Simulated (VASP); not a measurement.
# Si2MoN4 in VASP: single point with LDA

Aim: the single point of Si2MoN4 with LDA.

All numbers are computed with VASP 6.6.1; they aren't measurements. Logs are shortened: lines on timing, memory, paths and dates and some standing lists are left out, and cuts for length are marked.

**1. The cell of the first run**

The cell holds a slab with vacuum, 7 atoms: a = 2.925 Å, b = 2.925 Å, c = 29.400 Å, α = 90.00°, β = 90.00°, γ = 120.00°.

**2. Single point, LDA**

Input file INCAR:

```
  PREC = Accurate
  ENCUT = 520
  EDIFF = 1E-6
  ISMEAR = 0
  SIGMA = 0.04
  LREAL = False
  LASPH = True
  NELM = 120
  ALGO = Normal
  ISIF = 2
  LWAVE = False
  LCHARG = False
  LDIPOL = True
  IDIPOL = 3
  DIPOL = 0.5 0.5 0.622
  GGA = CA
  NBANDS = 30
  GGA_COMPAT = False
  NELMDL = -8
```

Input file KPOINTS:

```
Automatic mesh
0
Gamma
  12 12 1
```

Input file POSCAR:

```
Si2MoN4
1.0
    2.9253116942      0.0000000000      0.0000000000
   -1.4626558471      2.5333942412      0.0000000000
    0.0000000000      0.0000000000     29.4000000000
N Si Mo
4 2 1
Direct
    0.0000000000      0.0000000000      0.5063573427
    0.6666666667      0.3333333333      0.5811862657
    0.6666666667      0.3333333333      0.6636964323
    0.0000000000      0.0000000000      0.7387189002
    0.6666666667      0.3333333333      0.5221177245
    0.6666666667      0.3333333333      0.7226180935
    0.3333333333      0.6666666667      0.6224311756
```

Potentials or basis: VASP PAW LDA potentials, release 64 (N, Si, Mo_sv).

Launch:

```bash
$ cat potpaw_LDA.64/N/POTCAR potpaw_LDA.64/Si/POTCAR potpaw_LDA.64/Mo_sv/POTCAR > POTCAR
$ mpirun -np 1 vasp_std > vasp.out
```

OUTCAR:

```text
PREC = Accurate
   ENCUT = 520
   EDIFF = 1E-6
   ISMEAR = 0
   LREAL = False
   LASPH = True
   NELM = 120
   ISIF = 2
   GGA = CA
   NELMDL = -8

 ion  position               nearest neighbor table
   1  0.000  0.000  0.506-   5 1.75   5 1.75   5 1.75
   2  0.667  0.333  0.581-   5 1.74   7 2.08   7 2.08   7 2.08
   3  0.667  0.333  0.664-   6 1.73   7 2.08   7 2.08   7 2.08
   4  0.000  0.000  0.739-   6 1.75   6 1.75   6 1.75
   5  0.667  0.333  0.522-   2 1.74   1 1.75   1 1.75   1 1.75
   6  0.667  0.333  0.723-   3 1.73   4 1.75   4 1.75   4 1.75
   7  0.333  0.667  0.622-   2 2.08   2 2.08   2 2.08   3 2.08   3 2.08   3 2.08

  LATTYP: Found a hexagonal cell.
 ALAT       =     2.9253116942
 C/A-ratio  =    10.0502110795

  Lattice vectors:

 A1 = (   2.9253116942,   0.0000000000,   0.0000000000)
 A2 = (  -1.4626558471,   2.5333942412,   0.0000000000)
 A3 = (   0.0000000000,   0.0000000000,  29.4000000000)

Analysis of symmetry for initial positions (statically):
=====================================================================
 Subroutine PRICEL returns:
 Original cell was already a primitive cell.

 Routine SETGRP: Setting up the symmetry group for a
 hexagonal supercell.

 Subroutine GETGRP returns: Found  6 space group operations
 (whereof  6 operations were pure point group operations)
 out of a pool of 24 trial point group operations.

The static configuration has the point symmetry C_3v.

Analysis of symmetry for dynamics (positions and initial velocities):
=====================================================================
 Subroutine PRICEL returns:
 Original cell was already a primitive cell.

 Routine SETGRP: Setting up the symmetry group for a
 hexagonal supercell.

 Subroutine GETGRP returns: Found  6 space group operations
 (whereof  6 operations were pure point group operations)
 out of a pool of 24 trial point group operations.

The dynamic configuration has the point symmetry C_3v.

 Subroutine INISYM returns: Found  6 space group operations
 (whereof  6 operations are pure point group operations),
 and found     1 'primitive' translations

----------------------------------------------------------------------------------------

                                     Primitive cell

  volume of cell :     217.8825

  direct lattice vectors                    reciprocal lattice vectors
     2.925311694  0.000000000  0.000000000     0.341843914  0.197363676  0.000000000
    -1.462655847  2.533394241  0.000000000     0.000000000  0.394727352  0.000000000
     0.000000000  0.000000000 29.400000000     0.000000000  0.000000000  0.034013605

  length of vectors
     2.925311694  2.925311694 29.400000000     0.394727352  0.394727352  0.034013605

  position of ions in fractional coordinates (direct lattice)
     0.000000000  0.000000000  0.506357343
     0.666666667  0.333333333  0.581186266
     0.666666667  0.333333333  0.663696432
     0.000000000  0.000000000  0.738718900
     0.666666667  0.333333333  0.522117724
     0.666666667  0.333333333  0.722618094
     0.333333333  0.666666667  0.622431176

  ion indices of the primitive-cell ions
   primitive index   ion index
                 1           1
                 2           2
                 3           3
                 4           4
                 5           5
                 6           6
                 7           7

----------------------------------------------------------------------------------------

 KPOINTS: Automatic mesh

Automatic generation of k-mesh.
 Grid dimensions read from file:
 generate k-points for:   12   12    1

 Generating k-lattice:

  Cartesian coordinates                     Fractional coordinates (reciprocal lattice)
     0.028486993  0.016446973  0.000000000     0.083333333 -0.000000000  0.000000000
     0.000000000  0.032893946  0.000000000     0.000000000  0.083333333  0.000000000
     0.000000000  0.000000000  0.034013605     0.000000000  0.000000000  1.000000000

  Length of vectors
     0.032893946  0.032893946  0.034013605

  Shift w.r.t. Gamma in fractional coordinates (k-lattice)
     0.000000000  0.000000000  0.000000000

 Subroutine IBZKPT returns following result:
 ===========================================

 Found     19 irreducible k-points:

 Following reciprocal coordinates:
            Coordinates               Weight
  0.000000  0.000000  0.000000      1.000000
  0.083333 -0.000000  0.000000      6.000000
  0.166667 -0.000000  0.000000      6.000000
  0.250000  0.000000  0.000000      6.000000
  0.333333  0.000000  0.000000      6.000000
  0.416667  0.000000  0.000000      6.000000
[... 11 lines left out ...]
  0.333333  0.250000  0.000000     12.000000
  0.333333  0.333333  0.000000      2.000000
   k-points           NKPTS =     19   k-points in BZ     NKDIM =     19   number of bands    NBANDS=     30
   number of dos      NEDOS =    301   number of ions     NIONS =      7
   total plane-waves  NPLWV = 129024
   dimension x,y,z NGX =    24 NGY =   24 NGZ =  224
   dimension x,y,z NGXF=    48 NGYF=   48 NGZF=  448
   ions per type =               4   2   1
   NGX,Y,Z   is equivalent  to a cutoff of  13.64, 13.64, 12.67 a.u.
   NGXF,Y,Z  is equivalent  to a cutoff of  27.28, 27.28, 25.33 a.u.
 SYSTEM =  unknown system
   PREC   = accura    normal or accurate (medium, high low for compatibility)
   ISTART =      0    job   : 0-new  1-cont  2-samecut
   ICHARG =      2    charge: 1-file 2-atom 10-const
   ISPIN  =      1    spin polarized calculation?
   LNONCOLLINEAR =      F non collinear calculations
   LSORBIT =      F    spin-orbit coupling
   LASPH  =      T    aspherical Exc in radial PAW
   ENCUT  =  520.0 eV  38.22 Ry    6.18 a.u.   5.44  5.44 54.66*2*pi/ulx,y,z
   NELM   =    120;   NELMIN=  2; NELMDL= -8     # of ELM steps
   EDIFF  = 0.1E-05   stopping-criterion for ELM
   LREAL  =      F    real-space projection
   EDIFFG = 0.1E-04   stopping-criterion for IOM
   NSW    =      0    number of steps for IOM
   IBRION =     -1    ionic relax: 0-MD 1-quasi-New 2-CG
   NFREE  =      0    steps in history (QN), initial steepest desc. (CG)
   ISIF   =      2    stress and relaxation
   ISYM   =      2    0-nonsym 1-usesym 2-fastsym
   POTIM  = 0.5000    time-step for ionic-motion
   TEBEG  =    0.0;   TEEND  =   0.0 temperature during run
   PSTRESS=    0.0 pullay stress
   NELECT =      42.0000    total number of electrons
   NUPDOWN=      -1.0000    fix difference up-down
   EMIN   =  10.00;   EMAX   =-10.00  energy-range for DOS
   EFERMI =   0.00;   METHOD = LEGACY
   ISMEAR =     0;   SIGMA  =   0.04  broadening in eV -4-tet -1-fermi 0-gaus
   EFERMI_NEDOS =   21; number of points for ismear=-14 and -15
   IALGO  =     38    algorithm
   IMIX   =      4    mixing-type and parameters
     AMIX     =   0.40;   BMIX     =  1.00
     AMIX_MAG =   1.60;   BMIX_MAG =  1.00
  volume/ion in A,a.u.               =      31.13       210.05
  Fermi-wavevector in a.u.,A,eV,Ry     =   0.945694  1.787102 12.168189  0.894337
  Thomas-Fermi vector in A             =   2.073620
   LORBIT       =      0    0 simple, 1 ext, 2 COOP (PROOUT), +10 PAW based schemes
   GGA     = CA    functional components
   LHFCALC =     F    Hartree Fock is set to
   AEXX    =    0.0000 exact exchange contribution
   IVDW    =     0    specifies the selected vdW correction
   LEPSILON=     F    determine dielectric tensor
   LRPA    =     F    only Hartree local field effects (RPA)
 non-spin polarized calculation
 Gauss-broadening in eV      SIGMA  =   0.04
  energy-cutoff  :      520.00
  volume of cell :      217.88
 maximum number of plane-waves:      5989
 NGX is ok and might be reduce to    24
   NGX = 11   NGY = 11   NGZ =109

 dipolmoment           0.000000      0.000000     -0.000002 electrons x Angstroem

 number of electron      42.0000005 magnetization

 dipolmoment           0.000000      0.000000      0.004994 electrons x Angstroem

 Free energy of the ion-electron system (eV)
  ---------------------------------------------------
  ext. energy  EPLUGINS =         0.00000000
  ---------------------------------------------------
  free energy    TOTEN  =       -68.25956156 eV

  energy without entropy =      -68.25956156  energy(sigma->0) =      -68.25956156

 E-fermi :  -0.4860     XC(G=0):  -4.2995

 val. band max:       -0.6664963221   @ k =   0.0000   0.0000   0.0000
 cond. band min:       0.6767238284   @ k =   0.3333   0.3333   0.0000
 fundamental gap:      1.3432201505
 Fermi energy:        -0.4859987220

 k-point     1 :       0.0000    0.0000    0.0000
  band No.  band energies     occupation
      1     -61.8728      2.00000
      2     -36.1845      2.00000
      3     -35.8086      2.00000
      4     -35.8086      2.00000
      5     -19.4694      2.00000
      6     -19.3259      2.00000
[... 22 lines left out ...]
     29       4.4653      0.00000
     30       4.7865      0.00000

 k-point     2 :       0.0833   -0.0000    0.0000
  band No.  band energies     occupation
      1     -61.8651      2.00000
      2     -36.1720      2.00000
      3     -35.8715      2.00000
      4     -35.8220      2.00000
      5     -19.3554      2.00000
      6     -19.2169      2.00000
[... 22 lines left out ...]
     29       4.6532      0.00000
     30       4.9664      0.00000

 k-point     3 :       0.1667   -0.0000    0.0000
  band No.  band energies     occupation
      1     -61.8442      2.00000
      2     -36.1377      2.00000
      3     -36.0407      2.00000
      4     -35.8585      2.00000
      5     -19.0223      2.00000
      6     -18.8976      2.00000
[... 517 lines left out ...]
     29       6.2729      0.00000
     30       7.5673      0.00000

 k-point    19 :       0.3333    0.3333    0.0000
  band No.  band energies     occupation
      1     -61.7430      2.00000
      2     -36.4928      2.00000
      3     -36.3608      2.00000
      4     -35.9709      2.00000
      5     -16.4054      2.00000
      6     -16.3113      2.00000
[... 22 lines left out ...]
     29       6.0257      0.00000
     30       8.2902      0.00000

------------------------ aborting loop because EDIFF is reached ----------------------------------------

 vacuum level on the upper side and lower side of the slab       (xc-potential included)        -0.004        -0.122

  FORCE on cell =-STRESS in cart. coord.  units (eV):
  Direction    XX          YY          ZZ          XY          YZ          ZX
  --------------------------------------------------------------------------------------
  -------------------------------------------------------------------------------------
  Total       -5.1625691     -5.1625691      0.2758334      0.0000000      0.0000000      0.0000000
  in kB      -37.9624471    -37.9624471      2.0283136      0.0000000      0.0000000      0.0000000
  external PRESSURE =     -24.6321935 kB  Pullay stress =       0.0000000 kB

 VOLUME and BASIS-vectors are now :
 -----------------------------------------------------------------------------
  energy-cutoff  :      520.00
  volume of cell :      217.88
      direct lattice vectors                 reciprocal lattice vectors
     2.925311694  0.000000000  0.000000000     0.341843914  0.197363676  0.000000000
    -1.462655847  2.533394241  0.000000000     0.000000000  0.394727352  0.000000000
     0.000000000  0.000000000 29.400000000     0.000000000  0.000000000  0.034013605

 POSITION                                       TOTAL-FORCE (eV/Angst)
 -----------------------------------------------------------------------------------
      0.00000      0.00000     14.88691        -0.000000      0.000000     -0.173297
      1.46266      0.84446     17.08688        -0.000000     -0.000000     -0.174961
      1.46266      0.84446     19.51268        -0.000000      0.000000      0.070648
      0.00000      0.00000     21.71834         0.000000     -0.000000      0.017325
      1.46266      0.84446     15.35026         0.000000      0.000000      0.231189
      1.46266      0.84446     21.24497         0.000000      0.000000      0.026606
     -0.00000      1.68893     18.29948        -0.000000      0.000000      0.002489
 -----------------------------------------------------------------------------------
    total drift:                                0.000000     -0.000000      0.000052

  FREE ENERGIE OF THE ION-ELECTRON SYSTEM (eV)
  ---------------------------------------------------
  free  energy   TOTEN  =       -68.2595615587 eV

  energy  without entropy=      -68.2595615587  energy(sigma->0) =      -68.25956156

 vacuum level on the upper side and lower side of the slab         4.618         4.496
```

Wall time 4.5 min (1 thread of Intel Xeon (Emerald Rapids), shared host); peak memory 0.35 GiB.

What came out:

```yaml
Free_energy: -68.2596 eV
Largest_force: 0.231 eV/Å
Band_gap_on_the_k_mesh: 1.34 eV (least direct gap 1.90 eV)
```

Forces on the atoms (eV/Å):
```
N    0.000  0.000 -0.173
N    0.000  0.000 -0.175
N    0.000  0.000  0.071
N    0.000  0.000  0.017
Si   0.000  0.000  0.231
Si   0.000  0.000  0.027
Mo   0.000  0.000  0.002
```
